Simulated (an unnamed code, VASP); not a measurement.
Two plane-wave programs on LiSi16

```
CELL_PARAMETERS angstrom
0.00000 5.43000 5.43000
5.43000 0.00000 5.43000
5.43000 5.43000 0.00000
ATOMIC_POSITIONS crystal
Si 0.00000 0.00000 0.00000
Si 0.12500 0.12500 0.12500
Si 0.00000 0.00000 0.50000
Si 0.12500 0.12500 0.62500
Si 0.00000 0.50000 0.00000
Si 0.12500 0.62500 0.12500
Si 0.00000 0.50000 0.50000
Si 0.12500 0.62500 0.62500
Si 0.50000 0.00000 0.00000
Si 0.62500 0.12500 0.12500
Si 0.50000 0.00000 0.50000
Si 0.62500 0.12500 0.62500
Si 0.50000 0.50000 0.00000
Si 0.62500 0.62500 0.12500
Si 0.50000 0.50000 0.50000
Si 0.62500 0.62500 0.62500
Li 0.88156 0.88634 0.86351
```

Alike in both runs: task relaxation of the atoms; functional LDA; k mesh 2 × 2 × 2; occupations fermi-dirac, width 0.05 eV; collinear spin.

|  | VASP | unnamed code |
| --- | --- | --- |
| version | VASP 6.6.1 | unnamed code |
| potentials or method | VASP PAW LDA potentials, release 64 (Si, Li_sv) | scalar-relativistic, plane waves, PAW |
| plane-wave cutoff (eV) | 520 | 420 |
| valence electrons in the cell | 67 | 67 |

```tsv
	VASP	unnamed code	unnamed code less VASP
net moment per atom (μB)	0.00	0.00	0.000
```

LDA's correlation is that of Perdew and Zunger in VASP and of Perdew and Wang (1992) in the unnamed code. The unnamed code's warnings: seeded moment not kept.

The k mesh is coarse, so the values compare programs but aren't converged. Noted on VASP's run: the cutoff is under 1.25 times that of the potentials, so the pressure is a little rough.

How long it took:

|  | VASP | unnamed code |
| --- | --- | --- |
| wall time | not given | 33 s |
| run on | 4 cores (one MPI rank each) | 1 thread |
| processor | Intel Xeon Platinum 8488C (Sapphire Rapids) | Arm Neoverse V2 |
| launch command | `mpirun -np 4 vasp_std > vasp.out` | `dft run input.yaml --threads 1 --pin off --max-ram 3072MiB --backend cpu --events-out ev --progress --plain --runs-dir out` |

Each run was timed once on a shared host, so it is rough. The unnamed code's time covers its whole relaxation, of 3 steps. The unnamed code was a development build.
